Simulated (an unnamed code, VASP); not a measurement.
## CoSi in VASP and in the unnamed code

```
CELL_PARAMETERS angstrom
4.38583 0.00000 0.00000
0.00000 4.38583 0.00000
0.00000 0.00000 4.38583
ATOMIC_POSITIONS crystal
Co 0.15568 0.16226 0.16596
Co 0.36086 0.85804 0.63569
Co 0.64693 0.34425 0.85494
Co 0.83136 0.61655 0.35393
Si 0.85336 0.82658 0.82494
Si 0.63886 0.17477 0.35337
Si 0.35031 0.66729 0.14813
Si 0.16263 0.35026 0.66303
```

Change from the starting cell: all atoms moved at random (sigma 0.06 Å a component).

Alike in both runs: task single point; functional PBEsol; k mesh 10 × 10 × 10; occupations gaussian, width 0.15 eV; no spin polarisation.

```csv
,VASP,unnamed code
version,VASP 6.6.1,unnamed code
potentials or method,"VASP PAW PBE potentials, release 64 (Co, Si)","scalar-relativistic, plane waves, PAW"
plane-wave cutoff (eV),520,420
valence electrons in the cell,52,84
```

|  | VASP | unnamed code | unnamed code less VASP |
| --- | --- | --- | --- |
| gap on the k mesh at the Fermi level (eV) | none | none | - |
| pressure (GPa) | 3.3 | 3.1 | -0.21 |
| traceless stress, the component that is largest in VASP (GPa) | 1.57 | 1.51 | -0.063 |
| rms of the force components (eV/Å) | 0.858 | 0.847 | -0.0106 |

VASP's potentials were made for PBE, not for PBEsol. Atom by atom the forces differ by 0.013 eV/Å (rms over components). A gap of «none» marks a metal or a gap that the smearing closes. VASP's potentials hold 52 valence electrons a cell and the unnamed code's 84, so a difference there can come from the potentials and not from the codes.

Time and hardware:

|  | VASP | unnamed code |
| --- | --- | --- |
| wall time | not given | 33 s |
| run on | 1 core | 2 threads |
| processor | virtual AMD Turin | AMD EPYC 9R45 (Zen 5) |
| launch command | `mpirun -np 1 vasp_std > vasp.out` | `dft run input.yaml --threads 2 --pin off --max-ram 5120MiB --backend cpu --events-out ev --progress --plain --runs-dir out` |

Each time is that of a single run on a shared host, so it is rough. A time includes anything else that the run computed. The unnamed code was a development build. These times show the scale of the cost.
